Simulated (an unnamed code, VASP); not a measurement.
Two plane-wave programs on Ge

```xyz
10
Lattice="4.0675 0.0000 0.0000 -2.0337 3.5225 0.0000 0.0000 0.0000 16.6656" Properties=species:S:1:pos:R:3 pbc="T T T"
Ge    0.0000    2.3484    2.0794
Ge    0.0000    2.3484    8.7511
Ge    2.0337    1.1742   12.0956
Ge    0.0000    0.0000   15.4192
Ge    2.0337    1.1742    5.4046
Ge    0.0000    2.3484   11.2610
Ge    0.0000    0.0000    1.2465
Ge    2.0337    1.1742   14.5862
Ge    0.0000    2.3484    4.5700
Ge    2.0337    1.1742    7.9145
```

Alike in both runs: functional PBE; k mesh 12 × 12 × 4; occupations gaussian, width 0.1 eV; no spin polarisation.

The unnamed code relaxed the structure, and its values are those at the end. VASP's run is a single point on that final structure, the one shown.

```csv
,VASP,unnamed code
version,VASP 6.6.1,unnamed code
potentials or method,"VASP PAW PBE potentials, release 64 (Ge_d)","scalar-relativistic, plane waves, PAW"
plane-wave cutoff (eV),520,420
valence electrons in the cell,140,140
```

|  | VASP | unnamed code | unnamed code less VASP |
| --- | --- | --- | --- |
| gap on the k mesh at the Fermi level (eV) | none | none | - |
| pressure (GPa) | 0.0 | 0.0 | +0.05 |

A gap of «none» marks a metal or a gap that the smearing closes.

How long it took:

- unnamed code: 46 s of wall time on 4 threads of an Arm Neoverse V2, started by `dft run input.yaml --threads 4 --pin off --max-ram 8192MiB --backend cpu --events-out ev --progress --plain --runs-dir out`.

Each time is that of a single run on a host shared with other jobs, which can slow it. The unnamed code's time covers its whole relaxation, of 2 steps. The unnamed code was a development build.
